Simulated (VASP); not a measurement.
# Ba3Au (P6_3/mmc) in VASP: further runs, part 2 of 2

VASP 6.6.1. The steps go on from the part before.

## (3) Single point, PBE

This run uses another cell than the first one, of 40.86 Å³/atom.

INCAR

```
  ALGO = Fast
  EDIFF = 1E-7
  ENCUT = 520
  GGA = PE
  ISIF = 2
  ISMEAR = 0
  LASPH = True
  LCHARG = True
  LELF = True
  LREAL = False
  LVHAR = True
  LWAVE = False
  NBANDS = 51
  NELM = 80
  PREC = Accurate
  SIGMA = 0.1
```

KPOINTS

```
k-points
0
Gamma
  3 3 4
```

POSCAR

```
Ba3Au
1.0
    8.2684594198      0.0000000000      0.0000000000
   -4.1342297099      7.1606959077      0.0000000000
    0.0000000000      0.0000000000      5.5209179533
Ba Au
6 2
Direct
    0.8177284214      0.6354568428      0.2500000000
    0.1822715786      0.8177284214      0.7500000000
    0.3645431572      0.1822715786      0.2500000000
    0.1822715786      0.3645431572      0.7500000000
    0.8177284214      0.1822715786      0.2500000000
    0.6354568428      0.8177284214      0.7500000000
    0.3333333333      0.6666666667      0.2500000000
    0.6666666667      0.3333333333      0.7500000000
```

Potentials or basis: VASP PAW PBE potentials, release 64 (Ba_sv, Au).

The run is started by

```sh
> cat potpaw_PBE.64/Ba_sv/POTCAR potpaw_PBE.64/Au/POTCAR > POTCAR
> mpirun -np 1 vasp_std > vasp.out
```

OUTCAR:

```text
EDIFF = 1E-7
   ENCUT = 520
   GGA = PE
   ISIF = 2
   ISMEAR = 0
   LASPH = True
   LREAL = False
   NELM = 80
   PREC = Accurate

 ion  position               nearest neighbor table
   1  0.818  0.635  0.250-   8 3.51   8 3.51   3 3.75   5 3.75   2 3.80   2 3.80   6 3.80   6 3.80
                             7 4.14   7 4.14   5 4.52   3 4.52
   2  0.182  0.818  0.750-   7 3.51   7 3.51   4 3.75   6 3.75   3 3.80   3 3.80   1 3.80   1 3.80
                             8 4.14   8 4.14   4 4.52   6 4.52
   3  0.365  0.182  0.250-   8 3.51   8 3.51   1 3.75   5 3.75   2 3.80   2 3.80   4 3.80   4 3.80
                             7 4.14   7 4.14   1 4.52   5 4.52
   4  0.182  0.365  0.750-   7 3.51   7 3.51   2 3.75   6 3.75   5 3.80   3 3.80   5 3.80   3 3.80
                             8 4.14   8 4.14   2 4.52   6 4.52
   5  0.818  0.182  0.250-   8 3.51   8 3.51   1 3.75   3 3.75   6 3.80   6 3.80   4 3.80   4 3.80
                             7 4.14   7 4.14   1 4.52   3 4.52
   6  0.635  0.818  0.750-   7 3.51   7 3.51   4 3.75   2 3.75   5 3.80   5 3.80   1 3.80   1 3.80
                             8 4.14   8 4.14   4 4.52   2 4.52
   7  0.333  0.667  0.250-   2 3.51   2 3.51   4 3.51   4 3.51   6 3.51   6 3.51   3 4.14   1 4.14
                             5 4.14   5 4.14   3 4.14   1 4.14
   8  0.667  0.333  0.750-   5 3.51   5 3.51   1 3.51   1 3.51   3 3.51   3 3.51   6 4.14   4 4.14
                             2 4.14   2 4.14   6 4.14   4 4.14

  LATTYP: Found a hexagonal cell.
 ALAT       =     8.2684594198
 C/A-ratio  =     0.6677081755

  Lattice vectors:

 A1 = (   8.2684594198,   0.0000000000,   0.0000000000)
 A2 = (  -4.1342297099,   7.1606959077,   0.0000000000)
 A3 = (   0.0000000000,   0.0000000000,   5.5209179533)

Analysis of symmetry for initial positions (statically):
=====================================================================
 Subroutine PRICEL returns:
 Original cell was already a primitive cell.

 Routine SETGRP: Setting up the symmetry group for a
 hexagonal supercell.

 Subroutine GETGRP returns: Found 24 space group operations
 (whereof 12 operations were pure point group operations)
 out of a pool of 24 trial point group operations.

The static configuration has the point symmetry D_3d.
 The point group associated with its full space group is D_6h.

Analysis of symmetry for dynamics (positions and initial velocities):
=====================================================================
 Subroutine PRICEL returns:
 Original cell was already a primitive cell.

 Routine SETGRP: Setting up the symmetry group for a
 hexagonal supercell.

 Subroutine GETGRP returns: Found 24 space group operations
 (whereof 12 operations were pure point group operations)
 out of a pool of 24 trial point group operations.

The dynamic configuration has the point symmetry D_3d.
 The point group associated with its full space group is D_6h.

 Subroutine INISYM returns: Found 24 space group operations
 (whereof 12 operations are pure point group operations),
 and found     1 'primitive' translations

----------------------------------------------------------------------------------------

                                     Primitive cell

[... 65 lines left out ...]
  0.000000  0.000000  0.500000      1.000000
  0.333333  0.000000  0.500000      6.000000
  0.333333  0.333333  0.500000      2.000000
   k-points           NKPTS =      9   k-points in BZ     NKDIM =      9   number of bands    NBANDS=     51
   number of dos      NEDOS =    301   number of ions     NIONS =      8
   total plane-waves  NPLWV = 172032
   dimension x,y,z NGX =    64 NGY =   64 NGZ =   42
   dimension x,y,z NGXF=   128 NGYF=  128 NGZF=   84
   ions per type =               6   2
   NGX,Y,Z   is equivalent  to a cutoff of  12.87, 12.87, 12.65 a.u.
   NGXF,Y,Z  is equivalent  to a cutoff of  25.74, 25.74, 25.29 a.u.
 SYSTEM =  unknown system
   PREC   = accura    normal or accurate (medium, high low for compatibility)
   ISTART =      0    job   : 0-new  1-cont  2-samecut
   ICHARG =      2    charge: 1-file 2-atom 10-const
   ISPIN  =      1    spin polarized calculation?
   LNONCOLLINEAR =      F non collinear calculations
   LSORBIT =      F    spin-orbit coupling
   LASPH  =      T    aspherical Exc in radial PAW
   ENCUT  =  520.0 eV  38.22 Ry    6.18 a.u.  15.37 15.37 10.27*2*pi/ulx,y,z
   NELM   =     80;   NELMIN=  2; NELMDL= -5     # of ELM steps
   EDIFF  = 0.1E-06   stopping-criterion for ELM
   LREAL  =      F    real-space projection
   EDIFFG = 0.1E-05   stopping-criterion for IOM
   NSW    =      0    number of steps for IOM
   IBRION =     -1    ionic relax: 0-MD 1-quasi-New 2-CG
   NFREE  =      0    steps in history (QN), initial steepest desc. (CG)
   ISIF   =      2    stress and relaxation
   ISYM   =      2    0-nonsym 1-usesym 2-fastsym
   POTIM  = 0.5000    time-step for ionic-motion
   TEBEG  =    0.0;   TEEND  =   0.0 temperature during run
   PSTRESS=    0.0 pullay stress
   NELECT =      82.0000    total number of electrons
   NUPDOWN=      -1.0000    fix difference up-down
   EMIN   =  10.00;   EMAX   =-10.00  energy-range for DOS
   EFERMI =   0.00;   METHOD = LEGACY
   ISMEAR =     0;   SIGMA  =   0.10  broadening in eV -4-tet -1-fermi 0-gaus
   EFERMI_NEDOS =   21; number of points for ismear=-14 and -15
   IALGO  =     68    algorithm
   IMIX   =      4    mixing-type and parameters
     AMIX     =   0.40;   BMIX     =  1.00
     AMIX_MAG =   1.60;   BMIX_MAG =  1.00
  volume/ion in A,a.u.               =      40.86       275.74
  Fermi-wavevector in a.u.,A,eV,Ry     =   1.032482  1.951108 14.504065  1.066019
  Thomas-Fermi vector in A             =   2.166682
   LORBIT       =      0    0 simple, 1 ext, 2 COOP (PROOUT), +10 PAW based schemes
   GGA     = PE    functional components
   LHFCALC =     F    Hartree Fock is set to
   AEXX    =    0.0000 exact exchange contribution
   IVDW    =     0    specifies the selected vdW correction
   LEPSILON=     F    determine dielectric tensor
   LRPA    =     F    only Hartree local field effects (RPA)
 non-spin polarized calculation
 RMM-DIIS sequential band-by-band and
 Gauss-broadening in eV      SIGMA  =   0.10
  energy-cutoff  :      520.00
  volume of cell :      326.88
 maximum number of plane-waves:      8853
 NGX is ok and might be reduce to    64

 number of electron      82.0000000 magnetization

 Free energy of the ion-electron system (eV)
  ---------------------------------------------------
  ext. energy  EPLUGINS =         0.00000000
  ---------------------------------------------------
  free energy    TOTEN  =       -18.91347271 eV

  energy without entropy =      -18.82577606  energy(sigma->0) =      -18.86962438

 E-fermi :   3.3113     XC(G=0):  -8.7405

 val. band max:        3.3076878378   @ k =   0.0000   0.0000   0.2500
 cond. band min:       3.3170954392   @ k =   0.3333   0.3333   0.5000
 fundamental gap:      0.0094076015
 Fermi energy:         3.3112641833

 k-point     1 :       0.0000    0.0000    0.0000
  band No.  band energies     occupation
      1     -25.5271      2.00000
      2     -25.3906      2.00000
      3     -25.3906      2.00000
      4     -25.3440      2.00000
      5     -25.3018      2.00000
      6     -25.3018      2.00000
[... 475 lines left out ...]
     50       4.6804      0.00000
     51       5.3476      0.00000

------------------------ aborting loop because EDIFF is reached ----------------------------------------

  FORCE on cell =-STRESS in cart. coord.  units (eV):
  Direction    XX          YY          ZZ          XY          YZ          ZX
  --------------------------------------------------------------------------------------
  -------------------------------------------------------------------------------------
  Total        1.4797702      1.4797702      0.7040046      0.0000000     -0.0000000      0.0000000
  in kB        7.2529341      7.2529341      3.4506028      0.0000000     -0.0000000      0.0000000
  external PRESSURE =       5.9854904 kB  Pullay stress =       0.0000000 kB

 VOLUME and BASIS-vectors are now :
 -----------------------------------------------------------------------------
  energy-cutoff  :      520.00
  volume of cell :      326.88
      direct lattice vectors                 reciprocal lattice vectors
     8.268459420  0.000000000  0.000000000     0.120941514  0.069825616  0.000000000
    -4.134229710  7.160695908  0.000000000     0.000000000  0.139651231  0.000000000
     0.000000000  0.000000000  5.520917953     0.000000000  0.000000000  0.181129299

 POSITION                                       TOTAL-FORCE (eV/Angst)
 -----------------------------------------------------------------------------------
      4.13423      4.55031      1.38023         0.000000     -0.000202      0.000000
     -1.87357      5.85550      4.14069         0.000175     -0.000101      0.000000
      2.26066      1.30519      1.38023         0.000175      0.000101      0.000000
      0.00000      2.61038      4.14069         0.000000      0.000202      0.000000
      6.00780      1.30519      1.38023        -0.000175      0.000101      0.000000
      1.87357      5.85550      4.14069        -0.000175     -0.000101      0.000000
     -0.00000      4.77380      1.38023         0.000000      0.000000      0.000000
      4.13423      2.38690      4.14069         0.000000      0.000000      0.000000
 -----------------------------------------------------------------------------------
    total drift:                               -0.000001      0.000000     -0.000000

  FREE ENERGIE OF THE ION-ELECTRON SYSTEM (eV)
  ---------------------------------------------------
  free  energy   TOTEN  =       -18.9134727111 eV

  energy  without entropy=      -18.8257760567  energy(sigma->0) =      -18.86962438
```

Wall time 2.9 min (1 thread of Intel Xeon 6975P-C (Granite Rapids), shared host); peak memory 0.48 GiB.

Results:

- Free energy: -18.9135 eV
- Pressure: 0.6 GPa
- Band gap on the k mesh: zero (bands 41 and 42 overlap by 0.23 eV)

Stress tensor (GPa, compression positive):
```
0.73 0.00 0.00
0.00 0.73 0.00
0.00 0.00 0.35
```

Caveat: spin-orbit coupling is left out, which moves the levels of the heavy elements.

## (4) Relaxation of cell and atoms, PBE

INCAR

```
  ALGO = Fast
  EDIFF = 1E-6
  EDIFFG = -0.04
  ENCUT = 600
  GGA = PE
  IBRION = 2
  ISIF = 3
  ISMEAR = 0
  LASPH = T
  LCHARG = F
  LREAL = F
  LWAVE = F
  NELM = 60
  NSW = 90
  PREC = Accurate
  SIGMA = 0.1
```

KPOINTS is that of step 3.

POSCAR

```
Ba3Au
1.0
    7.2651886008      0.0000000000      0.0000000000
   -3.6325943004      6.2918378916      0.0000000000
    0.0000000000      0.0000000000      5.8314348149
Ba Au
6 2
Direct
    0.8330000000      0.6660000000      0.2500000000
    0.1670000000      0.8330000000      0.7500000000
    0.3340000000      0.1670000000      0.2500000000
    0.1670000000      0.3340000000      0.7500000000
    0.8330000000      0.1670000000      0.2500000000
    0.6660000000      0.8330000000      0.7500000000
    0.3333333333      0.6666666667      0.2500000000
    0.6666666667      0.3333333333      0.7500000000
```

The run is started by

```sh
> cat potpaw_PBE.64/Ba_sv/POTCAR potpaw_PBE.64/Au/POTCAR > POTCAR
> mpirun -np 1 vasp_std > vasp.out
```

It took 60 min on 1 thread of Intel Xeon 6975P-C (Granite Rapids), shared host; peak memory 0.55 GiB.

It converged, with:

```yaml
Free_energy: -19.4909 eV
Relaxed_volume: 53.53 Å³/atom
Relaxed_cell: a = 10.434 Å, b = 10.434 Å, c = 4.542 Å, α = 90.00°, β = 90.00°, γ = 120.00°
Space_group_after_relaxing_to_0.1_Å: P6_3/mmc (No. 194)
Energy_gained_by_relaxing: 252.6 meV/atom
Ionic_steps: 35
Pressure_after_relaxing: 0.1 GPa
Largest_force_after_relaxing: 0.020 eV/Å
Band_gap_on_the_k_mesh: zero (bands 41 and 42 overlap by 0.27 eV)
```

Forces in eV/Å, atoms in the order of the input:
```
Ba   0.000 -0.020  0.000
Ba   0.017 -0.010  0.000
Ba   0.017  0.010  0.000
Ba   0.000  0.020  0.000
Ba  -0.017  0.010  0.000
Ba  -0.017 -0.010  0.000
Au   0.000  0.000  0.000
Au   0.000  0.000  0.000
```

Stress tensor (GPa, compression positive):
```
0.11 0.00 0.00
0.00 0.11 0.00
0.00 0.00 0.03
```

Step by step:
```
step  energy change (eV)  largest force (eV/Å)  pressure (GPa)  volume (Å³)
   1              0.0000                0.8801            5.76       266.56
   2             -1.1889                0.4673            1.32       315.53
   3             -1.3239                0.2152           -0.47       350.88
   4             -1.3304                0.2532           -0.22       344.59
   5             -1.3302                0.2639           -0.14       342.90
   6             -1.3523                0.2028           -0.10       341.03
   7             -1.3856                0.0148            0.06       335.46
   8             -1.3862                0.0173            0.09       334.55
   9             -1.3992                0.0165            0.03       335.51
  10             -1.4158                0.0093           -0.08       337.36
  11             -1.4368                0.0371           -0.15       340.16
  12             -1.5267                0.1838            0.40       341.87
  13             -0.7656                0.2589            4.70       327.77
  14             -1.5619                0.1362            0.89       341.21
  15             -1.4438                0.0497            2.38       336.68
  16             -1.5486                0.1158            1.56       339.50
  17             -1.5276                0.1022            1.80       338.72
  18             -1.5299                0.1034            1.80       339.10
  19             -1.5365                0.1064            1.81       340.22
  20             -1.5480                0.1114            1.83       342.42
  21             -1.5638                0.1156            1.89       346.68
  22             -1.5638                0.0988            2.09       354.57
  23             -1.6019                0.1209            1.93       358.62
  24             -1.6986                0.1808            1.48       370.86
  25             -1.8224                0.2666            0.77       395.84
  26             -1.8567                0.3777           -0.24       447.69
  27             -1.8792                0.3217            0.20       423.37
  28             -1.8802                0.3290            0.15       426.30
  29             -1.9043                0.3078            0.12       426.81
  30             -1.9613                0.2436            0.05       428.24
  31             -2.0139                0.1086           -0.10       430.68
  32             -2.0150                0.0863           -0.12       431.00
  33             -2.0187                0.0468            0.01       428.33
  34             -2.0190                0.0247            0.09       426.90
  35             -2.0207                0.0195            0.09       428.22
```

Final structure:
```
CELL_PARAMETERS angstrom
10.43407 0.00000 0.00000
-5.21703 9.03617 0.00000
0.00000 0.00000 4.54185
ATOMIC_POSITIONS crystal
Ba 0.79836 0.59672 0.25000
Ba 0.20164 0.79836 0.75000
Ba 0.40328 0.20164 0.25000
Ba 0.20164 0.40328 0.75000
Ba 0.79836 0.20164 0.25000
Ba 0.59672 0.79836 0.75000
Au 0.33333 0.66667 0.25000
Au 0.66667 0.33333 0.75000
```

Levels at points of the mesh, in eV from the Fermi level:
| k point | band 37 | band 38 | band 39 | band 40 | band 41 | band 42 | band 43 | band 44 | band 45 | band 46 |
| --- | --- | --- | --- | --- | --- | --- | --- | --- | --- | --- |
| (0.00, 0.00, 0.00) | -1.07 | -1.07 | -0.62 | -0.62 | -0.61 | -0.25 | 0.48 | 0.48 | 0.63 | 0.98 |
| (0.00, 0.00, 0.50) | -0.83 | -0.83 | -0.25 | -0.25 | -0.25 | -0.25 | 0.69 | 0.69 | 0.69 | 0.69 |

Caveat: the volume moved by over 15 % at a fixed basis, so the end points are rough; spin-orbit coupling is left out, which moves the levels of the heavy elements.

## (5) The runs side by side

```csv
task,cell,cutoff (eV),gap on the mesh (eV),pressure (GPa),largest force (eV/Å)
single point,"a = 7.265, b = 7.265, c = 5.831 Å, angles 90.0, 90.0, 120.0°, 8 atoms, atomic positions A",520,none,5.7,0.88
single point,"a = 8.268, b = 8.268, c = 5.521 Å, angles 90.0, 90.0, 120.0°, 8 atoms, atomic positions B",520,none,0.6,-
relaxation of cell and atoms,"relaxed from a = 7.265, b = 7.265, c = 5.831 Å, angles 90.0, 90.0, 120.0°, 8 atoms, atomic positions A",600,none,0.1,0.02
```

Alike in all rows: level PBE; potentials or basis VASP PAW PBE potentials, release 64 (Ba_sv, Au); no spin polarisation; k mesh 3 × 3 × 4; smearing gaussian 0.1 eV.

Caveats: spin-orbit coupling is left out, which moves the levels of the heavy elements; the cell stands under pressure (at least some runs); the volume moved by over 15 % at a fixed basis, so the end points are rough (at least some runs).

Absolute energies hang on the potentials; compare differences alone.

The gap in the log of VASP goes by the Fermi energy; the results here count the filled bands.